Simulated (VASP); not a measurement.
Set up this calculation in VASP 6.6.1, as the native input.

```
Task                   : single point
Functional             : PBE
Potentials or basis    : VASP PAW PBE potentials, release 64 (Al, In_d, As)
Cutoff                 : 520 eV
k mesh                 : 4 × 4 × 2
Occupations            : gaussian, width 0.1 eV
Spin                   : no spin polarisation
Dipole correction      : no
Further INCAR settings : ALGO = Normal; EDIFF = 1e-06; NBANDS = 41
```

The structure of AlIn3As4 lies in POSCAR:

```
AlIn3As4
1.0
    4.3130454653      0.0000000000      0.0000000000
    0.0000000000      4.3130454653      0.0000000000
    0.0000000000      0.0000000000     12.0557717422
Al In As
1 3 4
Direct
    0.5000000000      0.5000000000      0.5000000000
    0.0000000000      0.0000000000      0.7403168454
    0.5000000000      0.5000000000      0.0000000000
    0.0000000000      0.0000000000      0.2596831546
    0.5000000000      0.0000000000      0.1298503825
    0.0000000000      0.5000000000      0.3910241180
    0.5000000000      0.0000000000      0.6089758820
    0.0000000000      0.5000000000      0.8701496175
```

These files were run (other wordings do the same):

INCAR

```
PREC = Accurate
ENCUT = 520
EDIFF = 1E-6
ISMEAR = 0
SIGMA = 0.1
LREAL = F
LASPH = T
NELM = 60
ALGO = Normal
ISIF = 2
LWAVE = F
LCHARG = F
GGA = PE
NBANDS = 41
```

KPOINTS

```
regular mesh
0
Gamma
  4 4 2
```

Potentials or basis: VASP PAW PBE potentials, release 64 (Al, In_d, As).

Run with:

```bash
$ cat potpaw_PBE.64/Al/POTCAR potpaw_PBE.64/In_d/POTCAR potpaw_PBE.64/As/POTCAR > POTCAR
$ mpirun -np 1 vasp_std > vasp.out
```

It gave:

```json
{
 "Pressure": "0.0 GPa",
 "Largest force": "0.010 eV/Å",
 "Band gap on the k mesh": "zero (filled and empty bands touch)"
}
```

Caveat: the k points lie up to 0.36 Å⁻¹ apart; semilocal functionals underestimate gaps, and a narrow one can read as zero; spin-orbit coupling is left out, which moves the levels of the heavy elements.

It took 63 s on 1 thread of Intel(R) Xeon(R) 6975P-C (Granite Rapids) (shared host), peak memory 0.33 GiB.
